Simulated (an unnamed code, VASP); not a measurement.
Two plane-wave programs on MgI2

```
Mg I
1.0
     8.41117    0.00000    0.00000
    -2.10279    3.64214    0.00000
     0.00000    0.00000   30.45257
Mg I
2 4
Direct
  0.00000 0.00000 0.29554
  0.50000 0.00000 0.29554
  0.16667 0.66667 0.24059
  0.66667 0.66667 0.24059
  0.33333 0.33333 0.35049
  0.83333 0.33333 0.35049
```

Alike in both runs: task single point; functional PBE; k mesh 4 × 4 × 1; occupations gaussian, width 0.1 eV; no spin polarisation.

|  | VASP | unnamed code |
| --- | --- | --- |
| version | VASP 6.6.1 | unnamed code |
| potentials or method | VASP PAW PBE potentials, release 64 (Mg, I) | scalar-relativistic, plane waves, PAW |
| plane-wave cutoff (eV) | 520 | 420 |
| valence electrons in the cell | 32 | 88 |

|  | VASP | unnamed code | unnamed code less VASP |
| --- | --- | --- | --- |
| gap on the k mesh at the Fermi level (eV) | 3.64 | 3.66 | +0.017 |
| least direct gap on the mesh (eV) | 3.64 | 3.66 | +0.018 |
| rms of the force components (eV/Å) | 0.006 | 0.001 | -0.0043 |

Atom by atom the forces differ by 0.005 eV/Å (rms over components). The functional is the same, so the differences come from potentials, cutoffs and numerics. VASP's potentials hold 32 valence electrons a cell and the unnamed code's 88, so a difference there can come from the potentials and not from the codes.

The k mesh is coarse, so the values compare programs but aren't converged. Spin-orbit coupling is off throughout.

Run times:

- unnamed code: 21 s of wall time on 1 thread of an Arm Neoverse V2, started by `dft run input.yaml --threads 1 --pin off --max-ram 2560MiB --backend cpu --events-out ev --progress --plain --runs-dir out`.

Each time is that of a single run on a host shared with other jobs, which can slow it. A time includes anything else that the run computed. The unnamed code was a development build. These times show the scale of the cost.
